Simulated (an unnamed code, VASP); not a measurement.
## As2I3: VASP beside the unnamed code

```
I As
1.0
     0.00000    4.29990    0.00000
     7.69549   -2.14995    0.00000
     0.92362    0.00000  -10.55700
I As
6 4
Direct
  0.37500 0.75000 0.96600
  0.62500 0.25000 0.03400
  0.78000 0.56000 0.66300
  0.22000 0.44000 0.33700
  0.03200 0.06400 0.71800
  0.96800 0.93600 0.28200
  0.61500 0.23000 0.55500
  0.38500 0.77000 0.44500
  0.20500 0.41000 0.85500
  0.79500 0.59000 0.14500
```

Alike in both runs: task single point; functional HSE06; k mesh 3 × 3 × 1; occupations gaussian, width 0.0135 eV; no spin polarisation.

```csv
,VASP,unnamed code
version,VASP 6.6.1,unnamed code
potentials or method,"VASP PAW PBE potentials, release 64 (I, As)",PAW plane waves
plane-wave cutoff (eV),520,420
valence electrons in the cell,62,162
```

The unnamed code gave:

```
pressure (GPa)                     : -2.3
rms of the force components (eV/Å) : 0.361
```

Task: What did VASP give for the same quantities?

Result: Pressure (GPa): -2.5; rms of the force components (eV/Å): 0.357.

The functional is the same, so the differences come from potentials, cutoffs and numerics. VASP's potentials hold 62 valence electrons a cell and the unnamed code's 162, so a difference there can come from the potentials and not from the codes. The unnamed code's warnings: filled band counts differ across k points, stress exchange threshold loose, stress scf threshold loose.

The k mesh is coarse, so the values compare programs but aren't converged. Neither program's run includes spin-orbit coupling.
